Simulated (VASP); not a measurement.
Wanted: the native input for a VASP 6.6.1 run.

```yaml
Task: relaxation of cell and atoms
Functional: PBE
Potentials_or_basis: VASP PAW PBE potentials, release 64 (Si, Pd, W_sv)
Cutoff: 600 eV
k_mesh: 2 × 2 × 6
Occupations: gaussian, width 0.2 eV
Spin: no spin polarisation
Dipole_correction: no
Further_INCAR_settings: ALGO = Fast; EDIFF = 1e-06; IBRION = 2; EDIFFG = -0.08; NSW = 36; ISIF = 3
```

The structure of Si5PdW lies in POSCAR:

```
Si5PdW
1.0
    6.1900000000     -6.1900000000      0.0000000000
    6.1900000000      6.1900000000      0.0000000000
    0.0000000000      0.0000000000      2.6900000000
Si Pd W
10 2 2
Direct
    0.5000000000      0.5000000000      0.0000000000
    0.7050000000      0.9350000000      0.0000000000
    0.9350000000      0.7050000000      0.0000000000
    0.0650000000      0.2950000000      0.0000000000
    0.2950000000      0.0650000000      0.0000000000
    0.0000000000      0.0000000000      0.0000000000
    0.4350000000      0.7950000000      0.0000000000
    0.2050000000      0.5650000000      0.0000000000
    0.5650000000      0.2050000000      0.0000000000
    0.7950000000      0.4350000000      0.0000000000
    0.3200000000      0.3200000000      0.5000000000
    0.6800000000      0.6800000000      0.5000000000
    0.8200000000      0.1800000000      0.5000000000
    0.1800000000      0.8200000000      0.5000000000
```

One way to write it, as run:

INCAR

```
SYSTEM = Si5PdW
ALGO     = Fast           ! electronic algorithm
EDIFF    = 1E-6           ! SCF threshold, eV
EDIFFG   = -0.08          ! ionic threshold
ENCUT    = 600            ! plane-wave cutoff, eV
GGA      = PE             ! functional
IBRION   = 2              ! ionic algorithm
ISIF     = 3              ! what is computed and relaxed
ISMEAR   = 0              ! smearing method
LASPH    = .True.         ! aspherical terms in the spheres
LCHARG   = .False.        ! write CHGCAR
LREAL    = .False.        ! projectors in reciprocal space
LWAVE    = .False.        ! write WAVECAR
NELM     = 100            ! most SCF steps
NSW      = 36             ! ionic steps
PREC     = Accurate       ! precision mode
SIGMA    = 0.2            ! smearing width, eV
```

KPOINTS

```
k-points
0
Gamma
  2 2 6
  0 0 0
```

Potentials or basis: VASP PAW PBE potentials, release 64 (Si, Pd, W_sv).

The run is started by

```console
$ cat potpaw_PBE.64/Si/POTCAR potpaw_PBE.64/Pd/POTCAR potpaw_PBE.64/W_sv/POTCAR > POTCAR
$ mpirun -np 1 vasp_std > vasp.out
```

It gave:

```json
{
 "Relaxed volume": "14.98 Å³/atom",
 "Relaxed cell": "a = 8.612 Å, b = 8.612 Å, c = 2.845 Å, α = 90.00°, β = 90.00°, γ = 96.23°",
 "Space group after relaxing (to 0.1 Å)": "Cmmm (No. 65)",
 "Energy gained by relaxing": "55.4 meV/atom",
 "Ionic steps": "8",
 "Pressure after relaxing": "-0.3 GPa",
 "Largest force after relaxing": "0.064 eV/Å",
 "Band gap on the k mesh": "zero (bands 44 and 45 overlap by 1.08 eV)"
}
```

Caveat: the k points lie up to 0.37 Å⁻¹ apart in the final cell, too coarse for converged energies and pressures of a metal; spin-orbit coupling is left out, which moves the levels of the heavy elements; the relaxation stopped at a loose force limit of 0.08 eV/Å, so its end isn't a converged minimum.

It took 39 min on 1 thread of Oxide Virtual Turin-like Processor, on a shared host, peak memory 0.41 GiB.
